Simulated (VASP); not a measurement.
Here is a VASP 6.6.1 calculation.

Contents of INCAR:

```
SYSTEM = NaTlS2
PREC = Accurate
ENCUT = 520
EDIFF = 1E-6
ISMEAR = -1
SIGMA = 0.02
LREAL = .FALSE.
LASPH = .TRUE.
NELM = 100
ALGO = Normal
ISIF = 2
LWAVE = .FALSE.
LCHARG = .FALSE.
GGA = PE
NBANDS = 24
```

The input KPOINTS:

```
Automatic mesh
0
G
  8 8 8
  0 0 0
```

The input POSCAR:

```
NaTlS2
1.0
    2.1096216242      1.2179906126      7.8105627415
   -2.1096216242      1.2179906126      7.8105627415
    0.0000000000     -2.4359812252      7.8105627415
Na Tl S
1 1 2
Direct
    1.0052141100      0.0052141100      0.0052141100
    0.4879204043      0.4879204043      0.4879204043
    0.3852830758      0.3852830758      0.3852830758
    0.8715824099      0.8715824099      0.8715824099
```

Potentials or basis: VASP PAW PBE potentials, release 64 (Na_pv, Tl_d, S).

Run with:

```console
$ cat potpaw_PBE.64/Na_pv/POTCAR potpaw_PBE.64/Tl_d/POTCAR potpaw_PBE.64/S/POTCAR > POTCAR
$ mpirun -np 1 vasp_std > vasp.out
```

Predict the band gap on the k mesh.

zero (filled and empty bands touch).

Predict the largest force.

0.188 eV/Å.

What does it give for the pressure?

-0.1 GPa.

Forces in eV/Å, atoms in the order of the input:
```
Na   0.000  0.000 -0.008
Tl   0.000  0.000  0.081
S    0.000  0.000 -0.188
S    0.000  0.000  0.114
```

Caveat: the cell differs from its parent crystal (uniaxial z strain +6.0%); spin-orbit coupling is left out, which moves the levels of the heavy elements.

Time and hardware: the PBE single point behind this (4 atoms in its input) took 9.4 min on one MPI rank of Intel Xeon Platinum 8259CL (Skylake/Cascade Lake). The host was shared with other jobs, which can slow a run.
